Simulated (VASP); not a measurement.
# Si3Sn (Cm) in VASP: notebook

Runs on Si3Sn. Level: PBEsol. Tasks: single point.

Everything below comes from runs of VASP 6.6.1. Logs are shortened: lines on timing, memory, paths and dates and some standing lists are left out, and cuts for length are marked.

## 1. The cell of the first run

It takes space group Cm (No. 8, monoclinic). The conventional cell has a = 6.989 Å, b = 4.007 Å, c = 7.022 Å, α = 90.00°, β = 109.95°, γ = 90.00°. Sn (site symmetry m) has 4 Si at 2.52 to 2.59 Å within 3.3 Å. Within 3.1 Å of Si (site symmetry m) lie 4 Si at 2.34 to 2.43 Å. Si (site symmetry m) has 3 Si at 2.43 Å and 1 Sn at 2.59 Å within 3.2 Å. Within 3.1 Å of Si (site symmetry m) lie 1 Si at 2.34 Å and 3 Sn at 2.52 Å.

## 2. Single point, PBEsol (strained cell)

The input, INCAR:

```
SYSTEM = Si3Sn
  ALGO = Normal
  EDIFF = 1E-6
  ENCUT = 500
  GGA = PS
  GGA_COMPAT = .FALSE.
  ISIF = 2
  ISMEAR = 0
  LASPH = .TRUE.
  LCHARG = .FALSE.
  LREAL = .FALSE.
  LWAVE = .FALSE.
  NBANDS = 21
  NELM = 120
  PREC = Accurate
  SIGMA = 0.01
```

The input, KPOINTS:

```
k-points
0
G
  10 10 6
  0 0 0
```

The input, POSCAR:

```
Si3Sn
1.0
   -0.0000003335     -2.8332785187     -2.8633973849
   -2.8332785187     -0.0000003335     -2.8633973849
    2.8529420276      2.8529420276     -5.7466669702
Sn Si
1 3
Direct
    0.5009760604      0.5009760604      0.4979978586
   -0.0002095383     -0.0002095383     -0.0002166725
    0.6309965999      0.6309965999      0.1062094780
    0.1182368779      0.1182368779      0.6460093359
```

Potentials or basis: VASP PAW PBE potentials, release 64 (Sn_d, Si).

On the command line:

```
$ cat potpaw_PBE.64/Sn_d/POTCAR potpaw_PBE.64/Si/POTCAR > POTCAR
$ mpirun -np 1 vasp_std > vasp.out
```

OUTCAR:

```text
SYSTEM = Si3Sn
   EDIFF = 1E-6
   ENCUT = 500
   GGA = PS
   ISIF = 2
   ISMEAR = 0
   LASPH = .TRUE.
   LREAL = .FALSE.
   NELM = 120
   PREC = Accurate

 ion  position               nearest neighbor table
   1  0.501  0.501  0.498-   4 2.52   4 2.52   4 2.52   3 2.59
   2  1.000  1.000  1.000-   4 2.34   3 2.43   3 2.43   3 2.43
   3  0.631  0.631  0.106-   2 2.43   2 2.43   2 2.43   1 2.59
   4  0.118  0.118  0.646-   2 2.34   1 2.52   1 2.52   1 2.52

  LATTYP: Found a base centered monoclinic cell.
 ALAT       =     6.9893573699
 B/A-ratio  =     0.5732802350
 C/A-ratio  =     1.0046117907
 COS(beta)  =    -0.3411745592

  Lattice vectors:

 A1 = (   0.0000003335,   2.8332785187,   2.8633973849)
 A2 = (   2.8332785187,   0.0000003335,   2.8633973849)
 A3 = (   2.8529420276,   2.8529420276,  -5.7466669702)

Analysis of symmetry for initial positions (statically):
=====================================================================
 Subroutine PRICEL returns:
 Original cell was already a primitive cell.

 Routine SETGRP: Setting up the symmetry group for a
 base centered monoclinic supercell.

 Subroutine GETGRP returns: Found  2 space group operations
 (whereof  2 operations were pure point group operations)
 out of a pool of  4 trial point group operations.

The static configuration has the point symmetry C_1h.

Analysis of symmetry for dynamics (positions and initial velocities):
=====================================================================
 Subroutine PRICEL returns:
 Original cell was already a primitive cell.

 Routine SETGRP: Setting up the symmetry group for a
 base centered monoclinic supercell.

 Subroutine GETGRP returns: Found  2 space group operations
 (whereof  2 operations were pure point group operations)
 out of a pool of  4 trial point group operations.

The dynamic configuration has the point symmetry C_1h.

 Subroutine INISYM returns: Found  2 space group operations
 (whereof  2 operations are pure point group operations),
 and found     1 'primitive' translations

----------------------------------------------------------------------------------------

                                     Primitive cell

  volume of cell :      92.4219

  direct lattice vectors                    reciprocal lattice vectors
    -0.000000334 -2.833278519 -2.863397385     0.088389333 -0.264558714 -0.087459572
    -2.833278519 -0.000000334 -2.863397385    -0.264558714  0.088389333 -0.087459572
     2.852942028  2.852942028 -5.746666970     0.087780090  0.087780090 -0.086856779

  length of vectors
     4.028214462  4.028214462  7.021590823     0.292323731  0.292323731  0.151508378

  position of ions in fractional coordinates (direct lattice)
     0.500976060  0.500976060  0.497997859
     0.999790462  0.999790462  0.999783327
     0.630996600  0.630996600  0.106209478
     0.118236878  0.118236878  0.646009336

  ion indices of the primitive-cell ions
   primitive index   ion index
                 1           1
                 2           2
                 3           3
                 4           4

----------------------------------------------------------------------------------------

 KPOINTS: k-points

Automatic generation of k-mesh.
 Grid dimensions read from file:
 generate k-points for:   10   10    6

 Generating k-lattice:

  Cartesian coordinates                     Fractional coordinates (reciprocal lattice)
     0.008838933 -0.026455871 -0.008745957     0.100000000  0.000000000  0.000000000
    -0.026455871  0.008838933 -0.008745957     0.000000000  0.100000000  0.000000000
     0.014630015  0.014630015 -0.014476130    -0.000000000 -0.000000000  0.166666667

  Length of vectors
     0.029232373  0.029232373  0.025251396

  Shift w.r.t. Gamma in fractional coordinates (k-lattice)
     0.000000000  0.000000000  0.000000000

 Subroutine IBZKPT returns following result:
 ===========================================

 Found    172 irreducible k-points:

 Following reciprocal coordinates:
            Coordinates               Weight
  0.000000  0.000000  0.000000      1.000000
  0.100000  0.000000 -0.000000      4.000000
  0.200000  0.000000 -0.000000      4.000000
  0.300000 -0.000000 -0.000000      4.000000
  0.400000 -0.000000  0.000000      4.000000
  0.500000 -0.000000 -0.000000      2.000000
[... 16 lines left out ...]
  0.300000  0.300000 -0.000000      2.000000
  0.400000  0.300000 -0.000000      4.000000
 [... further k-points ...]
   k-points           NKPTS =    172   k-points in BZ     NKDIM =    172   number of bands    NBANDS=     21
   number of dos      NEDOS =    301   number of ions     NIONS =      4
   total plane-waves  NPLWV =  48600
   dimension x,y,z NGX =    30 NGY =   30 NGZ =   54
   dimension x,y,z NGXF=    60 NGYF=   60 NGZF=  108
   ions per type =               1   3
   NGX,Y,Z   is equivalent  to a cutoff of  12.38, 12.38, 12.79 a.u.
   NGXF,Y,Z  is equivalent  to a cutoff of  24.76, 24.76, 25.57 a.u.
[... 41 lines left out ...]
 non-spin polarized calculation
 Gauss-broadening in eV      SIGMA  =   0.01
  energy-cutoff  :      500.00
  volume of cell :       92.42
 maximum number of plane-waves:      2383
 NGX is ok and might be reduce to    30

 number of electron      25.9999999 magnetization

 Free energy of the ion-electron system (eV)
  ---------------------------------------------------
  ext. energy  EPLUGINS =         0.00000000
  ---------------------------------------------------
  free energy    TOTEN  =       -20.94759487 eV

  energy without entropy =      -20.94758222  energy(sigma->0) =      -20.94758854

 E-fermi :   6.2940     XC(G=0):  -9.5010

 val. band max:        6.2869410605   @ k =   0.0000   0.0000   0.0000
 cond. band min:       6.3039986002   @ k =   0.5000  -0.0000   0.5000
 fundamental gap:      0.0170575397
 Fermi energy:         6.2940225789

 k-point     1 :       0.0000    0.0000    0.0000
  band No.  band energies     occupation
      1     -15.1034      2.00000
      2     -15.1018      2.00000
      3     -15.1010      2.00000
      4     -15.0388      2.00000
      5     -15.0372      2.00000
      6      -5.7781      2.00000
[... 13 lines left out ...]
     20       9.3760      0.00000
     21      12.4880      0.00000

 k-point     2 :       0.1000    0.0000   -0.0000
  band No.  band energies     occupation
      1     -15.1051      2.00000
      2     -15.1006      2.00000
      3     -15.0974      2.00000
      4     -15.0396      2.00000
      5     -15.0367      2.00000
      6      -5.6658      2.00000
[... 13 lines left out ...]
     20       9.7335      0.00000
     21      12.8992      0.00000

 k-point     3 :       0.2000    0.0000   -0.0000
  band No.  band energies     occupation
      1     -15.1097      2.00000
      2     -15.0949      2.00000
      3     -15.0911      2.00000
      4     -15.0420      2.00000
      5     -15.0344      2.00000
      6      -5.3325      2.00000
[... 13 lines left out ...]
     20      10.6891      0.00000
     21      12.1828      0.00000

 k-point     4 :       0.3000   -0.0000   -0.0000
  band No.  band energies     occupation
      1     -15.1151      2.00000
      2     -15.0888      2.00000
      3     -15.0841      2.00000
      4     -15.0445      2.00000
      5     -15.0304      2.00000
      6      -4.7910      2.00000
[... 13 lines left out ...]
     20      11.6871      0.00000
     21      11.7811      0.00000

 k-point     5 :       0.4000   -0.0000    0.0000
  band No.  band energies     occupation
      1     -15.1195      2.00000
      2     -15.0849      2.00000
      3     -15.0793      2.00000
      4     -15.0459      2.00000
      5     -15.0262      2.00000
      6      -4.0768      2.00000
[... 13 lines left out ...]
     20      11.8959      0.00000
     21      12.1142      0.00000
[... 382 lines left out ...]
     20      10.9039      0.00000
     21      11.5487      0.00000

 k-point    22 :      -0.2000    0.2000    0.0000
  band No.  band energies     occupation
      1     -15.1122      2.00000
      2     -15.0920      2.00000
      3     -15.0801      2.00000
      4     -15.0448      2.00000
      5     -15.0298      2.00000
      6      -4.5205      2.00000
[... 13 lines left out ...]
     20      11.0657      0.00000
     21      11.1318      0.00000

 k-point    23 :       0.3000    0.3000   -0.0000
  band No.  band energies     occupation
      1     -15.1161      2.00000
      2     -15.0881      2.00000
      3     -15.0843      2.00000
      4     -15.0428      2.00000
      5     -15.0319      2.00000
      6      -4.7307      2.00000
[... 13 lines left out ...]
     20      12.0485      0.00000
     21      12.7703      0.00000

 k-point    24 :       0.4000    0.3000   -0.0000
  band No.  band energies     occupation
      1     -15.1165      2.00000
      2     -15.0881      2.00000
      3     -15.0803      2.00000
      4     -15.0432      2.00000
      5     -15.0302      2.00000
      6      -4.3131      2.00000
[... 13 lines left out ...]
     20      12.7513      0.00000
     21      13.4441      0.00000

 [... further k-points ...]
[... 5 lines left out ...]
  --------------------------------------------------------------------------------------
  -------------------------------------------------------------------------------------
  Total        0.5529187      0.5529187      0.1180786      0.0079162     -0.0087180     -0.0087180
  in kB        9.5851082      9.5851082      2.0469493      0.1372312     -0.1511307     -0.1511307
  external PRESSURE =       7.0723885 kB  Pullay stress =       0.0000000 kB

 VOLUME and BASIS-vectors are now :
 -----------------------------------------------------------------------------
  energy-cutoff  :      500.00
  volume of cell :       92.42
      direct lattice vectors                 reciprocal lattice vectors
    -0.000000334 -2.833278519 -2.863397385     0.088389333 -0.264558714 -0.087459572
    -2.833278519 -0.000000334 -2.863397385    -0.264558714  0.088389333 -0.087459572
     2.852942028  2.852942028 -5.746666970     0.087780090  0.087780090 -0.086856779

 POSITION                                       TOTAL-FORCE (eV/Angst)
 -----------------------------------------------------------------------------------
      0.00135      0.00135     -5.73081         0.002464      0.002464     -0.002158
      0.01964      0.01964    -11.47102         0.003050      0.003050     -0.001320
     -1.48478     -1.48478     -4.22394         0.005545      0.005545     -0.005563
      1.50803      1.50803     -4.38952        -0.011059     -0.011059      0.009041
 -----------------------------------------------------------------------------------
    total drift:                               -0.000363     -0.000363      0.000356

  FREE ENERGIE OF THE ION-ELECTRON SYSTEM (eV)
  ---------------------------------------------------
  free  energy   TOTEN  =       -20.9475948664 eV

  energy  without entropy=      -20.9475822197  energy(sigma->0) =      -20.94758854
```

It took 2.2 min on 1 thread of Oxide Virtual Turin-like, shared host; peak memory 0.38 GiB.

Results:

```
Free energy            : -20.9476 eV
Pressure               : 0.7 GPa
Largest force          : 0.018 eV/Å
Band gap on the k mesh : 0.02 eV (least direct gap 0.33 eV)
```

Forces in eV/Å, atoms in the order of the input:
```
Sn   0.002  0.002 -0.002
Si   0.003  0.003 -0.001
Si   0.006  0.006 -0.006
Si  -0.011 -0.011  0.009
```

Levels at points of the mesh, in eV from the valence-band top:
| k point | band 9 | band 10 | band 11 | band 12 | band 13 | band 14 | band 15 | band 16 | band 17 | band 18 |
| --- | --- | --- | --- | --- | --- | --- | --- | --- | --- | --- |
| (0.00, 0.00, 0.00) | -1.90 | -1.82 | -0.51 | -0.06 | 0.00 | 0.33 | 1.65 | 1.85 | 1.86 | 2.25 |
| (0.50, 0.00, 0.00) | -6.57 | -3.95 | -3.78 | -3.02 | -2.11 | 0.43 | 1.60 | 3.57 | 3.75 | 4.49 |
| (0.50, 0.50, 0.00) | -7.17 | -3.27 | -3.20 | -1.67 | -1.38 | 0.09 | 0.30 | 0.73 | 2.88 | 3.02 |
| (0.00, 0.00, 0.50) | -4.20 | -1.76 | -1.69 | -0.57 | -0.50 | 0.37 | 1.84 | 2.48 | 2.52 | 3.48 |
| (0.50, 0.00, 0.50) | -7.17 | -3.34 | -3.27 | -1.61 | -1.44 | 0.02 | 0.23 | 0.74 | 2.83 | 3.06 |
| (0.50, 0.50, 0.50) | -6.59 | -3.98 | -3.81 | -2.95 | -2.04 | 0.51 | 1.68 | 3.68 | 3.87 | 4.44 |

Caveat: the cell differs from its parent crystal (strained cell); the PAW data sets were made with another functional, which shifts forces and pressure a little; spin-orbit coupling is left out, which moves the levels of the heavy elements. A k mesh can miss the band edges.

## 3. Single point, PBEsol (strained cell)

The input, INCAR:

```
SYSTEM = Si3Sn
PREC = Accurate
ENCUT = 500
EDIFF = 1E-6
ISMEAR = 0
SIGMA = 0.01
LREAL = .False.
LASPH = .True.
NELM = 120
ALGO = Normal
ISIF = 2
LWAVE = .False.
LCHARG = .True.
GGA = PS
LELF = .True.
LVHAR = .True.
NBANDS = 21
GGA_COMPAT = .False.
```

The input, KPOINTS:

```
regular mesh
0
Gamma
  10 10 6
  0 0 0
```

The input, POSCAR:

```
Si3Sn
1.0
   -0.0000003335     -2.8332785187     -2.8670354943
   -2.8332785187     -0.0000003335     -2.8670354943
    2.8529420276      2.8529420276     -5.7539684378
Sn Si
1 3
Direct
    0.5010452093      0.5010452093      0.4980568932
   -0.0002881065     -0.0002881065     -0.0002560280
    0.6309020653      0.6309020653      0.1062311617
    0.1183408318      0.1183408318      0.6459679731
```

Potentials or basis: VASP PAW PBE potentials, release 64 (Sn_d, Si).

On the command line:

```
$ cat potpaw_PBE.64/Sn_d/POTCAR potpaw_PBE.64/Si/POTCAR > POTCAR
$ mpirun -np 1 vasp_std > vasp.out
```

Wall time 2.2 min (1 thread of Oxide Virtual Turin-like, shared host); peak memory 0.38 GiB.

Results (log left out):

```
Free energy            : -20.9477 eV
Pressure               : 0.6 GPa
Largest force          : 0.015 eV/Å
Band gap on the k mesh : 0.01 eV (least direct gap 0.32 eV)
```

Forces on the atoms (eV/Å):
```
Sn   0.000  0.000  0.000
Si   0.003  0.003 -0.002
Si   0.006  0.006 -0.006
Si  -0.009 -0.009  0.008
```

Stress tensor (GPa, compression positive):
```
 0.89  0.01 -0.01
 0.01  0.89 -0.01
-0.01 -0.01  0.05
```

Levels at points of the mesh, in eV from the valence-band top:
```tsv
k point	band 9	band 10	band 11	band 12	band 13	band 14	band 15	band 16	band 17	band 18
(0.00, 0.00, 0.00)	-1.91	-1.82	-0.51	-0.07	0.00	0.32	1.64	1.85	1.86	2.24
(0.50, 0.00, 0.00)	-6.57	-3.95	-3.78	-3.02	-2.12	0.43	1.60	3.56	3.74	4.49
(0.50, 0.50, 0.00)	-7.17	-3.26	-3.20	-1.67	-1.38	0.09	0.31	0.73	2.89	3.01
(0.00, 0.00, 0.50)	-4.19	-1.76	-1.69	-0.58	-0.50	0.37	1.83	2.48	2.52	3.47
(0.50, 0.00, 0.50)	-7.16	-3.34	-3.27	-1.61	-1.44	0.01	0.22	0.73	2.82	3.06
(0.50, 0.50, 0.50)	-6.60	-3.98	-3.81	-2.95	-2.03	0.51	1.69	3.69	3.87	4.43
```

Caveat: the cell differs from its parent crystal (strained cell); the PAW data sets were made with another functional, which shifts forces and pressure a little; spin-orbit coupling is left out, which moves the levels of the heavy elements.

## 4. Single point, PBEsol (strained cell)

The input, INCAR:

```
  ALGO = Normal
  EDIFF = 1E-6
  ENCUT = 500
  GGA = PS
  GGA_COMPAT = False
  ISIF = 2
  ISMEAR = 0
  LASPH = True
  LCHARG = False
  LREAL = False
  LWAVE = False
  NBANDS = 21
  NELM = 120
  PREC = Accurate
  SIGMA = 0.01
```

The input, KPOINTS:

```
k-points
0
Gamma
  10 10 6
```

The input, POSCAR:

```
Si3Sn
1.0
   -0.0000003335     -2.8332785187     -2.8678067663
   -2.8332785187     -0.0000003335     -2.8678067663
    2.8529420276      2.8529420276     -5.7555163344
Sn Si
1 3
Direct
    0.5010452093      0.5010452093      0.4980568932
   -0.0002881065     -0.0002881065     -0.0002560280
    0.6309020653      0.6309020653      0.1062311617
    0.1183408318      0.1183408318      0.6459679731
```

On the command line:

```
$ cat potpaw_PBE.64/Sn_d/POTCAR potpaw_PBE.64/Si/POTCAR > POTCAR
$ mpirun -np 1 vasp_std > vasp.out
```

It took 2.1 min on 1 thread of Oxide Virtual Turin-like, shared host; peak memory 0.38 GiB.

It converged, with:

| Quantity | Value |
| --- | --- |
| Free energy | -20.9477 eV |
| Pressure | 0.6 GPa |
| Largest force | 0.015 eV/Å |
| Band gap on the k mesh | 0.01 eV (least direct gap 0.32 eV) |

Forces on the atoms (eV/Å):
```
Sn   0.001  0.001 -0.001
Si   0.003  0.003 -0.001
Si   0.006  0.006 -0.006
Si  -0.009 -0.009  0.007
```

Stress tensor (GPa, compression positive):
```
 0.88  0.01 -0.01
 0.01  0.88 -0.01
-0.01 -0.01  0.01
```

Levels at points of the mesh, in eV from the valence-band top:
```tsv
k point	band 9	band 10	band 11	band 12	band 13	band 14	band 15	band 16	band 17	band 18
(0.00, 0.00, 0.00)	-1.91	-1.82	-0.52	-0.07	0.00	0.32	1.63	1.85	1.86	2.24
(0.50, 0.00, 0.00)	-6.57	-3.95	-3.78	-3.02	-2.12	0.43	1.60	3.56	3.74	4.49
(0.50, 0.50, 0.00)	-7.17	-3.26	-3.19	-1.67	-1.38	0.09	0.31	0.73	2.89	3.01
(0.00, 0.00, 0.50)	-4.19	-1.76	-1.69	-0.58	-0.50	0.36	1.83	2.48	2.52	3.47
(0.50, 0.00, 0.50)	-7.16	-3.34	-3.27	-1.61	-1.45	0.01	0.22	0.73	2.82	3.06
(0.50, 0.50, 0.50)	-6.60	-3.98	-3.81	-2.94	-2.03	0.51	1.69	3.69	3.87	4.43
```

Caveat: the cell differs from its parent crystal (strained cell); the PAW data sets were made with another functional, which shifts forces and pressure a little; spin-orbit coupling is left out, which moves the levels of the heavy elements. A k mesh can miss the band edges.

## 5. Summary

| cell | gap on the mesh (eV) | pressure (GPa) | largest force (eV/Å) |
| --- | --- | --- | --- |
| a = 4.028, b = 4.028, c = 7.022 Å, angles 72.8, 72.8, 59.6°, 4 atoms, atomic positions A | 0.02 | 0.7 | 0.02 |
| a = 4.031, b = 4.031, c = 7.028 Å, angles 72.7, 72.7, 59.6°, 4 atoms, atomic positions B | 0.01 | 0.6 | 0.01 |
| a = 4.031, b = 4.031, c = 7.029 Å, angles 72.7, 72.7, 59.6°, 4 atoms, atomic positions B | 0.01 | 0.6 | 0.01 |

Alike in all rows: task single point; level PBEsol; potentials or basis VASP PAW PBE potentials, release 64 (Sn_d, Si); no spin polarisation; k mesh 10 × 10 × 6; cutoff (eV) 500; smearing gaussian 0.01 eV.

Caveats: the PAW data sets were made with another functional, which shifts forces and pressure a little; spin-orbit coupling is left out, which moves the levels of the heavy elements.

Absolute energies hang on the potentials; compare differences alone.
